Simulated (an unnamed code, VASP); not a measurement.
# One calculation of BeS5, two programs

File INCAR:

```
  PREC = Accurate
  ENCUT = 520
  EDIFF = 1E-6
  ISMEAR = 0
  SIGMA = 0.1
  LREAL = F
  LASPH = T
  NELM = 80
  ALGO = Normal
  ISIF = 2
  LWAVE = F
  LCHARG = F
  GGA = PE
  NBANDS = 25
```

File KPOINTS:

```
Automatic mesh
0
Gamma
  4 4 4
```

Contents of POSCAR:

```
BeS5
1.0
    5.3532323200      0.0000000000      0.0000000000
    0.0000000000      5.3532323200      0.0000000000
    0.0000000000      0.0000000000      4.3267026800
Be S
1 5
Direct
    0.5000000000      0.5000000000      0.0000000000
    0.5000000000      0.5000000000      0.5000000000
    0.2386429600      0.2386429600      0.0000000000
    0.7613570400      0.7613570400      0.0000000000
    0.7613570400      0.2386429600      0.0000000000
    0.2386429600      0.7613570400      0.0000000000
```

Input for the unnamed code:

```yaml
crystal:
  lattice:
    - [5.35323232, 0.0, 0.0]
    - [0.0, 5.35323232, 0.0]
    - [0.0, 0.0, 4.32670268]
  atoms:
    - { symbol: Be, position: [0.5, 0.5, 0.0] }
    - { symbol: S, position: [0.5, 0.5, 0.5] }
    - { symbol: S, position: [0.23864296, 0.23864296, 0.0] }
    - { symbol: S, position: [0.76135704, 0.76135704, 0.0] }
    - { symbol: S, position: [0.76135704, 0.23864296, 0.0] }
    - { symbol: S, position: [0.23864296, 0.76135704, 0.0] }
basis:
  ecutwfc: 420
kpoints:
  mp_grid: { grid: [4, 4, 4] }
hamiltonian:
  xc: pbe
scf:
  occupations: { method: gaussian, width: 0.1 }
  lower_state_search: "off"
output:
  forces: true
  stress: true
  eigenvalues: true
```

Alike in both runs: task single point; functional PBE; k mesh 4 × 4 × 4; occupations gaussian, width 0.1 eV; no spin polarisation.

|  | VASP | unnamed code |
| --- | --- | --- |
| version | VASP 6.6.1 | unnamed code |
| potentials or method | VASP PAW PBE potentials, release 64 (Be, S) | scalar-relativistic, plane waves, PAW |
| plane-wave cutoff (eV) | 520 | 420 |
| valence electrons in the cell | 32 | 32 |

```csv
,VASP,unnamed code,unnamed code less VASP
gap on the k mesh at the Fermi level (eV),none,none,-
pressure (GPa),4.0,4.1,+0.09
"traceless stress, the component that is largest in VASP (GPa)",-0.22,-0.26,-0.036
rms of the force components (eV/Å),0.985,0.989,+0.0036
```

Atom by atom the forces differ by 0.004 eV/Å (rms over components). A gap of «none» marks a metal or a gap that the smearing closes.

The k mesh is coarse, so the values compare programs but aren't converged.

Time and hardware:

|  | unnamed code | VASP |
| --- | --- | --- |
| wall time | 3.2 s | not given |
| run on | 1 thread | 1 core |
| processor | Intel Xeon Platinum 8259CL (Skylake/Cascade Lake) | Intel Xeon 6975P-C (Granite Rapids) |
| launch command | `dft run input.yaml --threads 1 --pin off --max-ram 2560MiB --backend cpu --events-out ev --progress --plain --runs-dir out` | `mpirun -np 1 vasp_std > vasp.out` |

Each time is that of a single run on a host shared with other jobs, which can slow it. A run may also have computed things that aren't shown. The unnamed code was a development build. These times show the scale of the cost.
